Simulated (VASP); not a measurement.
A run of VASP 6.6.1 is set up as follows.

INCAR

```
SYSTEM = FeO
PREC = Accurate
ENCUT = 600
EDIFF = 1E-6
ISMEAR = 0
SIGMA = 0.05
LREAL = .FALSE.
LASPH = .TRUE.
NELM = 200
ALGO = Normal
ISIF = 2
LWAVE = .FALSE.
LCHARG = .TRUE.
ISPIN = 2
MAGMOM = 2 0
LORBIT = 11
NUPDOWN = 2.0
LMAXMIX = 4
LDAU = .TRUE.
LDAUTYPE = 2
LDAUL = 2 -1
LDAUU = 7 0
LDAUJ = 0 0
LDAUPRINT = 1
GGA = PS
LELF = .TRUE.
LVHAR = .TRUE.
NBANDS = 18
GGA_COMPAT = .FALSE.
```

Contents of KPOINTS:

```
Automatic mesh
0
G
  8 8 8
  0 0 0
```

The input POSCAR:

```
FeO
1.0
    1.5176821100      0.8762341800      2.5157945800
   -1.5176821100      0.8762341800      2.5157945800
    0.0000000000     -1.7524683500      2.5157945800
Fe O
1 1
Direct
    0.0000000000      0.0000000000      0.0000000000
    0.5000000000      0.5000000000      0.5000000000
```

Potentials or basis: VASP PAW PBE potentials, release 64 (Fe, O).

Launch:

```bash
$ cat potpaw_PBE.64/Fe/POTCAR potpaw_PBE.64/O/POTCAR > POTCAR
$ mpirun -np 1 vasp_std > vasp.out
```

Predict the pressure.

-13.4 GPa.

Stress tensor (GPa, compression positive):
```
-11.91   0.00   0.00
  0.00 -11.91   0.00
  0.00   0.00 -16.26
```

Caveat: the cell stands under tension; the PAW data sets were made with another functional, which shifts forces and pressure a little; the total moment is fixed, so each spin has its own Fermi level and the state may be an excited one; a cell with one magnetic atom can't hold antiferromagnetic order, which such compounds often take. The state reached can hang on the start; a lower one may exist.

The PBEsol+U single point behind this (2 atoms in its input) took 39 s (wall time) on one MPI rank of Intel Xeon 8481C. The host was shared with other jobs, which can slow a run.
